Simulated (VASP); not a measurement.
# YSeF in VASP: a series of runs

The runs below take YSeF through single point, with PBE.

All numbers are computed with VASP 6.6.1; they aren't measurements. Logs are shortened: lines on timing, memory, paths and dates and some standing lists are left out, and cuts for length are marked.

## 1. The cell of the first run

The cell holds a disordered packing, 12 atoms: a = 6.414 Å, b = 6.537 Å, c = 6.831 Å, α = 87.00°, β = 99.26°, γ = 112.37°.

## 2. Single point, PBE

Input file INCAR:

```
SYSTEM = YSeF
ALGO = Normal
EDIFF = 1E-6
ENCUT = 520
GGA = PE
GGA_COMPAT = .False.
ISIF = 2
ISMEAR = -1
LASPH = .True.
LCHARG = .True.
LELF = .True.
LREAL = .False.
LVHAR = .True.
LWAVE = .False.
NBANDS = 60
NELM = 120
PREC = Accurate
SIGMA = 0.1
```

Input file KPOINTS:

```
k-points
0
Gamma
  3 3 2
  0 0 0
```

Input file POSCAR:

```
YSeF
1.0
    6.0676410000     -1.7852070000     -1.0653300000
   -0.5758530000      6.4502760000      0.8900620000
   -0.1408480000     -0.5890030000      6.8036910000
Se Y F
4 4 4
Direct
    0.6325680677      0.3936983824      0.9568580892
    0.6878091893      0.1346775665      0.3144223304
    0.8398104469      0.3138647768      0.6558369792
    0.3327572590      0.0040320597      0.0225471009
    0.8797259240      0.6553186411      0.3205148791
    0.3121566657      0.4684864244      0.5913628201
    0.8646495320      0.8552161108      0.7793450237
    0.0997381645      0.3178947932      0.0904713314
    0.1710031204      0.6451616582      0.8559103990
    0.0728867018      0.0847473830      0.4284853567
    0.3488862735      0.8860194704      0.4553184076
    0.4893413141      0.0967225194      0.7580545535
```

Potentials or basis: VASP PAW PBE potentials, release 64 (Se, Y_sv, F).

Command:

```
$ cat potpaw_PBE.64/Se/POTCAR potpaw_PBE.64/Y_sv/POTCAR potpaw_PBE.64/F/POTCAR > POTCAR
$ mpirun -np 1 vasp_std > vasp.out
```

OUTCAR:

```text
SYSTEM = YSeF
   EDIFF = 1E-6
   ENCUT = 520
   GGA = PE
   ISIF = 2
   ISMEAR = -1
   LASPH = .True.
   LREAL = .False.
   NELM = 120
   PREC = Accurate

 ion  position               nearest neighbor table
   1  0.633  0.394  0.957-  12 2.23   4 2.61   3 2.79   5 2.95   7 3.09   6 3.11   8 3.20   8 3.52

   2  0.688  0.135  0.314-   3 2.54   4 2.67   8 3.07   5 3.15
   3  0.840  0.314  0.656-   2 2.54   1 2.79   6 2.91   5 3.08   7 3.13   8 3.16
   4  0.333  0.004  0.023-  12 2.16   1 2.61   2 2.67   7 3.01   8 3.05
   5  0.880  0.655  0.321-  10 2.69  11 2.82   1 2.95   3 3.08   2 3.15   7 3.49   8 3.57   6 3.65
                             7 3.85   6 4.09   8 4.31
   6  0.312  0.468  0.591-  10 2.59   9 2.64  11 2.77   3 2.91   1 3.11   8 3.52   7 3.56   5 3.65
                             8 3.82   5 4.09   7 4.22
   7  0.865  0.855  0.779-   9 2.77  10 2.98   4 3.01   1 3.09   3 3.13   8 3.48   5 3.49   6 3.56
                             5 3.85   6 4.22
   8  0.100  0.318  0.090-   9 2.55  10 2.69   4 3.05   2 3.07   3 3.16   1 3.20   7 3.48   6 3.52
                             1 3.52   5 3.57   6 3.82   5 4.31
   9  0.171  0.645  0.856-   8 2.55   6 2.64   7 2.77
  10  0.073  0.085  0.428-   6 2.59   5 2.69   8 2.69   7 2.98
  11  0.349  0.886  0.455-   6 2.77   5 2.82
  12  0.489  0.097  0.758-   4 2.16   1 2.23

  LATTYP: Found a triclinic cell.
 ALAT       =     6.4139035966
 B/A-ratio  =     3.6476029276
 C/A-ratio  =     1.1237876051
 COS(alpha) =     0.0090747411
 COS(beta)  =     0.5446788003
 COS(gamma) =     0.8079823378

  Lattice vectors:

 A1 = (   6.0676410000,  -1.7852070000,  -1.0653300000)
 A2 = (  13.4278360000, -15.8819630000, -10.7144750000)
 A3 = (   5.4917880000,   4.6650690000,  -0.1752680000)

Analysis of symmetry for initial positions (statically):
=====================================================================
 Subroutine PRICEL returns:
 Original cell was already a primitive cell.

 Routine SETGRP: Setting up the symmetry group for a
 triclinic supercell.

 Subroutine GETGRP returns: Found  1 space group operations
 (whereof  1 operations were pure point group operations)
 out of a pool of  2 trial point group operations.

The static configuration has the point symmetry C_1 .

Analysis of symmetry for dynamics (positions and initial velocities):
=====================================================================
 Subroutine PRICEL returns:
 Original cell was already a primitive cell.

 Routine SETGRP: Setting up the symmetry group for a
[... 121 lines left out ...]
   PSTRESS=    0.0 pullay stress
   NELECT =      96.0000    total number of electrons
   NUPDOWN=      -1.0000    fix difference up-down
   EMIN   =  10.00;   EMAX   =-10.00  energy-range for DOS
   EFERMI =   0.00;   METHOD = LEGACY
   ISMEAR =    -1;   SIGMA  =   0.10  broadening in eV -4-tet -1-fermi 0-gaus
   EFERMI_NEDOS =   21; number of points for ismear=-14 and -15
   IALGO  =     38    algorithm
   IMIX   =      4    mixing-type and parameters
     AMIX     =   0.40;   BMIX     =  1.00
     AMIX_MAG =   1.60;   BMIX_MAG =  1.00
  volume/ion in A,a.u.               =      21.78       146.98
  Fermi-wavevector in a.u.,A,eV,Ry     =   1.172421  2.215554 18.702159  1.374570
  Thomas-Fermi vector in A             =   2.308849
   LORBIT       =      0    0 simple, 1 ext, 2 COOP (PROOUT), +10 PAW based schemes
   GGA     = PE    functional components
   LHFCALC =     F    Hartree Fock is set to
   AEXX    =    0.0000 exact exchange contribution
   IVDW    =     0    specifies the selected vdW correction
   LEPSILON=     F    determine dielectric tensor
   LRPA    =     F    only Hartree local field effects (RPA)
 non-spin polarized calculation
  energy-cutoff  :      520.00
  volume of cell :      261.36
 maximum number of plane-waves:      7064
   NGX = 23   NGY = 25   NGZ = 25

 number of electron      96.0000008 magnetization

 Free energy of the ion-electron system (eV)
  ---------------------------------------------------
  ext. energy  EPLUGINS =         0.00000000
  ---------------------------------------------------
  free energy    TOTEN  =       -61.53416321 eV

  energy without entropy =      -61.29145192  energy(sigma->0) =      -61.41280756

 E-fermi :   3.6458     XC(G=0):  -9.4791

 val. band max:        3.6409793356   @ k =  -0.3333   0.3333  -0.0000
 cond. band min:       3.6892644876   @ k =   0.3333   0.3333   0.5000
 fundamental gap:      0.0482851519
 Fermi energy:         3.6458300972

 k-point     1 :       0.0000    0.0000    0.0000
  band No.  band energies     occupation
      1     -40.3535      2.00000
      2     -40.2381      2.00000
      3     -39.8986      2.00000
      4     -39.8861      2.00000
      5     -20.7414      2.00000
      6     -20.4946      2.00000
[... 619 lines left out ...]
     59       6.0674      0.00000
     60       6.3965      0.00000

------------------------ aborting loop because EDIFF is reached ----------------------------------------

  FORCE on cell =-STRESS in cart. coord.  units (eV):
  Direction    XX          YY          ZZ          XY          YZ          ZX
  --------------------------------------------------------------------------------------
  -------------------------------------------------------------------------------------
  Total       -1.4940503    -10.8363453     11.1486702      5.1616818      7.2244133      0.3611195
  in kB       -9.1586256    -66.4275041     68.3420759     31.6414466     44.2861252      2.2136860
  external PRESSURE =      -2.4146846 kB  Pullay stress =       0.0000000 kB

 VOLUME and BASIS-vectors are now :
 -----------------------------------------------------------------------------
  energy-cutoff  :      520.00
  volume of cell :      261.36
      direct lattice vectors                 reciprocal lattice vectors
     6.067641000 -1.785207000 -1.065330000     0.169916144  0.014510663  0.004773758
    -0.575853000  6.450276000  0.890062000     0.048872407  0.157375660  0.014635926
    -0.140848000 -0.589003000  6.803691000     0.020212160 -0.018315860  0.145811846

 POSITION                                       TOTAL-FORCE (eV/Angst)
 -----------------------------------------------------------------------------------
      3.47671      0.84661      6.18669         0.693302      4.562594      1.742845
      4.05154     -0.54437      1.52636         0.372515      0.483493      0.032299
      4.82255      0.13899      3.84680         1.556392     -0.139878     -1.471172
      2.01355     -0.58131     -0.19750        -2.645458      0.218425      1.702258
      4.91535      2.46771      1.82676         0.799103      0.376920     -0.035060
      1.54098      2.11629      4.10788        -0.531126      0.054554      0.271129
      4.64414      3.51377      5.14248         0.849381      0.250324     -0.058126
      0.40937      1.81917      0.79223         0.083400     -0.326124     -0.221643
      0.54551      3.35206      6.21541         0.177192     -1.579774     -0.600512
      0.33310      0.16415      2.91306         0.930912      0.181626      0.229914
      1.54257      4.82405      3.51478        -1.542962     -2.843092     -0.018544
      2.80668     -0.69618      4.72235        -0.742651     -1.239068     -1.573388
 -----------------------------------------------------------------------------------
    total drift:                               -0.000293     -0.001851     -0.000425

  FREE ENERGIE OF THE ION-ELECTRON SYSTEM (eV)
  ---------------------------------------------------
  free  energy   TOTEN  =       -61.5341632081 eV

  energy  without entropy=      -61.2914519169  energy(sigma->0) =      -61.41280756
```

OSZICAR:

```text
N       E                     dE             d eps       ncg     rms          rms(c)
DAV:   1     0.688480195769E+03    0.68848E+03   -0.47050E+04  1200   0.151E+03
DAV:   2     0.375945597720E+01   -0.68472E+03   -0.65602E+03  1440   0.368E+02
DAV:   3    -0.646519759755E+02   -0.68411E+02   -0.66857E+02  1600   0.979E+01
DAV:   4    -0.702111952704E+02   -0.55592E+01   -0.55184E+01  1992   0.194E+01
DAV:   5    -0.703551822661E+02   -0.14399E+00   -0.14372E+00  1576   0.354E+00    0.322E+01
DAV:   6    -0.624707025480E+02    0.78845E+01   -0.39726E+01  1412   0.236E+01    0.333E+01
DAV:   7    -0.617201750530E+02    0.75053E+00   -0.64396E+00  1576   0.974E+00    0.217E+01
DAV:   8    -0.616513780922E+02    0.68797E-01   -0.16266E+00  1484   0.626E+00    0.646E+00
DAV:   9    -0.615351488395E+02    0.11623E+00   -0.63103E-01  1704   0.312E+00    0.110E+00
DAV:  10    -0.615353858629E+02   -0.23702E-03   -0.93779E-02  1492   0.137E+00    0.619E-01
DAV:  11    -0.615337694919E+02    0.16164E-02   -0.10779E-02  1688   0.623E-01    0.325E-01
DAV:  12    -0.615341393372E+02   -0.36985E-03   -0.58309E-03  1384   0.395E-01    0.115E-01
DAV:  13    -0.615341325781E+02    0.67591E-05   -0.77515E-04  1648   0.172E-01    0.527E-02
DAV:  14    -0.615341503518E+02   -0.17774E-04   -0.33125E-04  1424   0.858E-02    0.255E-02
DAV:  15    -0.615341569430E+02   -0.65911E-05   -0.52191E-05  1544   0.390E-02    0.129E-02
DAV:  16    -0.615341629965E+02   -0.60535E-05   -0.19737E-05  1376   0.237E-02    0.784E-03
DAV:  17    -0.615341632081E+02   -0.21157E-06   -0.38528E-06  1144   0.121E-02
   1 F= -.61534163E+02 E0= -.61412808E+02  d E =-.242711E+00
```

stdout:

```text
POSCAR found type information on POSCAR SeY F
 POSCAR found :  3 types and      12 ions
 scaLAPACK will be used
 LDA part: xc-table for (Slater+PW92), standard interpolation
 POSCAR, INCAR and KPOINTS ok, starting setup
 FFT: planning ... GRIDC
 FFT: planning ... GRID_SOFT
 FFT: planning ... GRID
 WAVECAR not read
 entering main loop
```

It took 5.5 min on 1 thread of Intel Xeon Platinum 8488C (Sapphire Rapids), shared host; peak memory 0.4 GiB.

What came out:

- Free energy: -61.5342 eV
- Pressure: -0.2 GPa
- Largest force: 4.933 eV/Å
- Band gap on the k mesh: zero (bands 48 and 49 overlap by 0.15 eV)

Forces in eV/Å, atoms in the order of the input:
```
Se   0.693  4.563  1.743
Se   0.373  0.483  0.032
Se   1.556 -0.140 -1.471
Se  -2.645  0.218  1.702
Y    0.799  0.377 -0.035
Y   -0.531  0.055  0.271
Y    0.849  0.250 -0.058
Y    0.083 -0.326 -0.222
F    0.177 -1.580 -0.601
F    0.931  0.182  0.230
F   -1.543 -2.843 -0.019
F   -0.743 -1.239 -1.573
```

Stress tensor (GPa, compression positive):
```
-0.92  3.16  0.22
 3.16 -6.64  4.43
 0.22  4.43  6.83
```

Levels at points of the mesh, in eV from the Fermi level:
| k point | band 46 | band 47 | band 48 | band 49 | band 50 | band 51 |
| --- | --- | --- | --- | --- | --- | --- |
| (0.00, 0.00, 0.00) | -0.83 | -0.48 | -0.06 | 0.07 | 0.46 | 0.84 |
| (0.00, 0.00, 0.50) | -0.87 | -0.34 | -0.27 | -0.01 | 0.38 | 0.92 |

Caveat: the k points lie up to 0.47 Å⁻¹ apart.

## 3. Single point, PBE

This run uses another cell than the first one, of 21.73 Å³/atom.

Input file INCAR:

```
SYSTEM = YSeF
PREC     = Accurate       ! precision mode
ENCUT    = 520            ! plane-wave cutoff, eV
EDIFF    = 1E-6           ! SCF threshold, eV
ISMEAR   = -1             ! smearing method
SIGMA    = 0.1            ! smearing width, eV
LREAL    = .False.        ! projectors in reciprocal space
LASPH    = .True.         ! aspherical terms in the spheres
NELM     = 120            ! most SCF steps
ALGO     = Normal         ! electronic algorithm
ISIF     = 2              ! what is computed and relaxed
LWAVE    = .False.        ! write WAVECAR
LCHARG   = .True.         ! write CHGCAR
GGA      = PE             ! functional
LELF     = .True.         ! ELF
LVHAR    = .True.       
NBANDS   = 60             ! bands
GGA_COMPAT= .False.
```

Input file KPOINTS:

```
Automatic mesh
0
Gamma
  3 3 2
  0 0 0
```

Input file POSCAR:

```
YSeF
1.0
    6.0630820000     -1.7838650000     -1.0645290000
   -0.5754200000      6.4454290000      0.8893930000
   -0.1407420000     -0.5885600000      6.7985790000
Se Y F
4 4 4
Direct
    0.6411047074      0.4368075475      0.9806711046
    0.6942033741      0.1467170398      0.3175176041
    0.8613680695      0.3155640874      0.6481387948
    0.3054645282      0.0054094426      0.0267495205
    0.8885224376      0.6621290803      0.3240687404
    0.2952331768      0.4582724347      0.6057739394
    0.8758196839      0.8543401711      0.7776366627
    0.1020745650      0.3220013315      0.0876316366
    0.1681794053      0.5791727871      0.8441326682
    0.1257087228      0.0902175797      0.4353874092
    0.2470576388      0.7365223096      0.4294528658
    0.4687180103      0.0507198420      0.7655676344
```

Potentials or basis: VASP PAW PBE potentials, release 64 (Se, Y_sv, F).

Command:

```
$ cat potpaw_PBE.64/Se/POTCAR potpaw_PBE.64/Y_sv/POTCAR potpaw_PBE.64/F/POTCAR > POTCAR
$ mpirun -np 1 vasp_std > vasp.out
```

Wall time 5.4 min (1 thread of Intel Xeon Platinum 8488C (Sapphire Rapids), shared host); peak memory 0.4 GiB.

Results (log left out):

```yaml
Free_energy: -66.5629 eV
Pressure: 1.4 GPa
Largest_force: 3.371 eV/Å
Band_gap_on_the_k_mesh: 0.08 eV (least direct gap 0.22 eV)
```

Forces in eV/Å, atoms in the order of the input:
```
Se   0.121  2.822 -0.289
Se   0.443 -0.296  0.293
Se  -1.355 -0.978 -0.864
Se  -3.337 -0.002  0.479
Y    0.110  0.769 -0.179
Y    1.137 -1.029 -0.226
Y    0.476  0.674  0.400
Y    0.228 -0.974 -0.015
F    1.459  0.127  1.053
F    0.308  0.687  0.371
F   -0.061 -1.146  0.155
F    0.469 -0.653 -1.178
```

Stress tensor (GPa, compression positive):
```
 2.35  2.45  1.35
 2.45 -5.09  3.16
 1.35  3.16  7.09
```

Levels at points of the mesh, in eV from the valence-band top:
```tsv
k point	band 45	band 46	band 47	band 48	band 49	band 50	band 51	band 52
(0.00, 0.00, 0.00)	-1.53	-0.92	-0.54	-0.18	0.30	0.56	0.94	1.11
(0.00, 0.00, 0.50)	-1.41	-0.85	-0.65	-0.48	0.11	0.43	0.93	1.20
```

Caveat: the k points lie up to 0.47 Å⁻¹ apart.

## 4. Single point, PBE

This run uses another cell than the first one, of 25.27 Å³/atom.

Input file INCAR:

```
PREC     = Accurate       # precision mode
ENCUT    = 520            # plane-wave cutoff, eV
EDIFF    = 1E-6           # SCF threshold, eV
ISMEAR   = -1             # smearing method
SIGMA    = 0.1            # smearing width, eV
LREAL    = False          # projectors in reciprocal space
LASPH    = True           # aspherical terms in the spheres
NELM     = 120            # most SCF steps
ALGO     = Normal         # electronic algorithm
ISIF     = 2              # what is computed and relaxed
LWAVE    = False          # write WAVECAR
LCHARG   = False          # write CHGCAR
GGA      = PE             # functional
NBANDS   = 60             # bands
GGA_COMPAT= False
```

Input file KPOINTS:

```
regular mesh
0
Gamma
  3 3 2
```

Input file POSCAR:

```
YSeF
1.0
    6.3753820000     -1.8757500000     -1.1193610000
   -0.6050590000      6.7774230000      0.9352040000
   -0.1479910000     -0.6188760000      7.1487630000
Se Y F
4 4 4
Direct
    0.6561584163      0.4869841917      0.9990025655
    0.7020926633      0.1568197546      0.3237070083
    0.8680804826      0.3057295734      0.6360606607
    0.2652291505      0.0031151052      0.0339434820
    0.8965827582      0.6709418634      0.3236491766
    0.2873448376      0.4410895621      0.6177868649
    0.8870349529      0.8589437065      0.7762637734
    0.1039519882      0.3180463858      0.0867539670
    0.2061637896      0.5389038649      0.8611623655
    0.1762951212      0.1074867712      0.4513646382
    0.1649193087      0.5903933273      0.4105506143
    0.4636189355     -0.0026938327      0.7539224952
```

Potentials or basis: VASP PAW PBE potentials, release 64 (Se, Y_sv, F).

Command:

```
$ cat potpaw_PBE.64/Se/POTCAR potpaw_PBE.64/Y_sv/POTCAR potpaw_PBE.64/F/POTCAR > POTCAR
$ mpirun -np 1 vasp_std > vasp.out
```

OUTCAR:

```text
PREC = Accurate
   ENCUT = 520
   EDIFF = 1E-6
   ISMEAR = -1
   LREAL = False
   LASPH = True
   NELM = 120
   ISIF = 2
   GGA = PE

 ion  position               nearest neighbor table
   1  0.656  0.487  0.999-   5 2.68   7 2.97   6 3.33
   2  0.702  0.157  0.324-   3 2.43   8 3.23   5 3.27
   3  0.868  0.306  0.636-   2 2.43   6 2.64   7 3.22   5 3.25   8 3.36
   4  0.265  0.003  0.034-   7 2.77   8 2.83   5 3.54
   5  0.897  0.671  0.324-  11 2.08   1 2.68  10 2.97   3 3.25   2 3.27   4 3.54   7 3.58   8 3.81
                             6 3.86   7 4.07
[... 853 lines left out ...]
  energy-cutoff  :      520.00
  volume of cell :      303.18
      direct lattice vectors                 reciprocal lattice vectors
     6.375382000 -1.875750000 -1.119361000     0.161714253  0.013810225  0.004543313
    -0.605059000  6.777423000  0.935204000     0.046513331  0.149779118  0.013929439
    -0.147991000 -0.618876000  7.148763000     0.019236499 -0.017431744  0.138773483

 POSITION                                       TOTAL-FORCE (eV/Angst)
 -----------------------------------------------------------------------------------
      3.74076      1.45145      6.86258         0.171242      1.144931     -0.875404
      4.33332     -0.45445      1.67487         0.609431     -0.126898     -0.137228
      5.25523      0.05011      3.86127        -1.482332     -1.001611      0.443734
      1.68403     -0.49740     -0.05132        -1.931638      0.370462      0.094698
      5.26220      2.66519      1.93756        -0.759958      1.086031     -0.287854
      1.47362      2.06813      4.50728         2.270297     -2.949746      0.702051
      5.02059      3.67716      5.35970        -0.483797      0.769708      0.501783
      0.45746      1.90686      0.80126        -0.072244     -0.962496      0.542917
      0.86086      2.73272      6.42946         0.361168      0.230764      1.083575
      0.99211      0.11846      3.12988        -0.243256      1.195025      0.451260
      0.63344      3.43792      3.30246         1.041987      1.071595     -2.040445
      2.24074      5.42295      5.80334         0.519100     -0.827765     -0.479086
 -----------------------------------------------------------------------------------
    total drift:                               -0.000579     -0.000278      0.000267

  FREE ENERGIE OF THE ION-ELECTRON SYSTEM (eV)
  ---------------------------------------------------
  free  energy   TOTEN  =       -68.2514728782 eV

  energy  without entropy=      -68.1547579997  energy(sigma->0) =      -68.20311544
```

stdout:

```text
POSCAR found type information on POSCAR SeY F
 POSCAR found :  3 types and      12 ions
 scaLAPACK will be used
 LDA part: xc-table for (Slater+PW92), standard interpolation
 POSCAR, INCAR and KPOINTS ok, starting setup
 FFT: planning ... GRIDC
 FFT: planning ... GRID_SOFT
 FFT: planning ... GRID
 WAVECAR not read
 entering main loop
```

It took 6.5 min on 1 thread of Intel Xeon Platinum 8488C (Sapphire Rapids), shared host; peak memory 0.45 GiB.

What came out:

```yaml
Free_energy: -68.2515 eV
Pressure: -1.4 GPa
Largest_force: 3.788 eV/Å
Band_gap_on_the_k_mesh: 0.27 eV (least direct gap 0.31 eV)
```

Forces in eV/Å, atoms in the order of the input:
```
Se   0.171  1.145 -0.875
Se   0.609 -0.127 -0.137
Se  -1.482 -1.002  0.444
Se  -1.932  0.370  0.095
Y   -0.760  1.086 -0.288
Y    2.270 -2.950  0.702
Y   -0.484  0.770  0.502
Y   -0.072 -0.962  0.543
F    0.361  0.231  1.084
F   -0.243  1.195  0.451
F    1.042  1.072 -2.040
F    0.519 -0.828 -0.479
```

Stress tensor (GPa, compression positive):
```
-0.12 -0.31  1.27
-0.31 -5.92 -0.42
 1.27 -0.42  1.77
```

Caveat: the k points lie up to 0.44 Å⁻¹ apart.

## 5. Overview

| cell | gap on the mesh (eV) | pressure (GPa) | largest force (eV/Å) |
| --- | --- | --- | --- |
| a = 6.414, b = 6.537, c = 6.831 Å, angles 87.0, 99.3, 112.4°, 12 atoms, atomic positions A | none | -0.2 | 4.93 |
| a = 6.409, b = 6.532, c = 6.825 Å, angles 87.0, 99.3, 112.4°, 12 atoms, atomic positions B | 0.08 | 1.4 | 3.37 |
| a = 6.739, b = 6.868, c = 7.177 Å, angles 87.0, 99.3, 112.4°, 12 atoms, atomic positions C | 0.27 | -1.4 | 3.79 |

Alike in all rows: task single point; level PBE; potentials or basis VASP PAW PBE potentials, release 64 (Se, Y_sv, F); no spin polarisation; k mesh 3 × 3 × 2; cutoff (eV) 520; smearing fermi-dirac 0.1 eV.

Caveats: all runs use coarse meshes.

Total energies depend on the potentials used, so only differences within one code and one set of settings carry meaning.
